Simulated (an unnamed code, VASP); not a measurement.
**One calculation of AlP, two programs**

```
P Al
1.0
     0.00000    2.70721    2.70721
     2.70721    0.00000    2.70721
     2.70721    2.70721    0.00000
P Al
1 1
Direct
  0.75000 0.75000 0.75000
  0.00000 0.00000 0.00000
```

Change from the starting cell: volume scaled by 0.98.

Alike in both runs: task single point; functional PBE; k mesh 8 × 8 × 8; occupations fermi-dirac, width 0.05 eV; no spin polarisation.

|  | VASP | unnamed code |
| --- | --- | --- |
| version | VASP 6.6.1 | unnamed code |
| potentials or method | VASP PAW PBE potentials, release 64 (P, Al), cutoff 500 eV | all-electron LAPW, scalar-relativistic |

The unnamed code gave:

- gap on the k mesh at the Fermi level (eV): 1.53
- least direct gap on the mesh (eV): 3.52
- pressure (GPa): 4.7

Problem. What did VASP give for the same quantities?

Solution. gap on the k mesh at the Fermi level (eV): 1.53; least direct gap on the mesh (eV): 3.52; pressure (GPa): 4.6.

The unnamed code ran all-electron here, and VASP with PAW potentials.

How long it took:

- unnamed code: 5.8 s of wall time on 1 thread of an Arm Neoverse V2, started by `dft run input.yaml --threads 1 --pin off --max-ram 3072MiB --backend cpu --events-out ev --progress --plain --runs-dir out`.

Each time is that of a single run on a shared host, so it is rough. A time includes anything else that the run computed. The unnamed code was a development build.
